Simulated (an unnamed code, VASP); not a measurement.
# ZnSe: VASP beside the unnamed code

```
CELL_PARAMETERS angstrom
3.98360 0.00000 0.00000
-1.99180 3.44990 0.00000
0.00000 0.00000 28.00000
ATOMIC_POSITIONS crystal
Zn 0.33333 0.66667 0.50711
Se 0.66667 0.33333 0.49289
```

Change from the starting cell: biaxial strain -0.020, atoms relaxed.

Alike in both runs: functional PBE; dispersion D3(BJ); k mesh 9 × 9 × 1; occupations gaussian, width 0.02 eV; no spin polarisation.

The unnamed code relaxed the structure, and its values are those at the end. VASP's run is a single point on that final structure, the one shown.

|  | VASP | unnamed code |
| --- | --- | --- |
| version | VASP 6.6.1 | unnamed code |
| potentials or method | VASP PAW PBE potentials, release 64 (Zn, Se), cutoff 400 eV | scalar-relativistic, plane waves, PAW |
| valence electrons in the cell | 18 | 28 |

```csv
,VASP,unnamed code,unnamed code less VASP
gap on the k mesh at the Fermi level (eV),2.09,2.09,0.000
least direct gap on the mesh (eV),2.09,2.09,0.000
rms of the force components (eV/Å),0.011,0.004,-0.0071
```

VASP's potentials hold 18 valence electrons a cell and the unnamed code's 28, so a difference there can come from the potentials and not from the codes. The unnamed code's warnings: stress scf threshold loose.
